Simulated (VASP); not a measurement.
La2Os: single point with PBE

La2Os:

```xyz
3
Lattice="4.2561 0.0000 0.0000 -2.1280 3.6859 0.0000 0.0000 0.0000 6.5150" Properties=species:S:1:pos:R:3 pbc="T T T"
La    0.0000    2.4573    1.4599
La    2.1280    1.2286    5.0551
Os    0.0000    0.0000    0.0000
```

The cell was generated, and may not be a known phase.

| Item | Value |
| --- | --- |
| Program | VASP 6.6.1 |
| Task | single point |
| Functional | PBE |
| Potentials or basis | VASP PAW PBE potentials, release 64 (La, Os) |
| Cutoff | 520 eV |
| k mesh | 12 × 12 × 8 |
| Occupations | gaussian, width 0.1 eV |
| Spin | no spin polarisation |
| Dipole correction | no |
| Further INCAR settings | ALGO = Fast; EDIFF = 1e-06; NBANDS = 22 |

| Item | Value |
| --- | --- |
| Pressure | 0.1 GPa |
| Largest force | 0.017 eV/Å |
| Band gap on the k mesh | zero (bands 15 and 16 overlap by 1.23 eV) |

Forces on the atoms (eV/Å):
```
La   0.000  0.000  0.017
La   0.000  0.000 -0.017
Os   0.000  0.000  0.000
```

Levels at points of the mesh, in eV from the Fermi level:
| k point | band 13 | band 14 | band 15 | band 16 | band 17 | band 18 |
| --- | --- | --- | --- | --- | --- | --- |
| (0.00, 0.00, 0.00) | -1.76 | -1.71 | -1.35 | 0.75 | 1.09 | 1.09 |
| (0.50, 0.00, 0.00) | -0.99 | -0.94 | -0.85 | 0.87 | 0.92 | 1.36 |
| (0.00, 0.00, 0.50) | -1.71 | -1.65 | -1.65 | 0.33 | 0.97 | 0.97 |
| (0.50, 0.00, 0.50) | -1.07 | -0.94 | -0.86 | 0.44 | 1.21 | 1.48 |

It took 21 min on 1 thread of Intel(R) Xeon(R) Platinum 8375C CPU @ 2.90GHz (Ice Lake), with other jobs on the host, peak memory 0.49 GiB.

Caveat: spin-orbit coupling is left out, which moves the levels of the heavy elements.
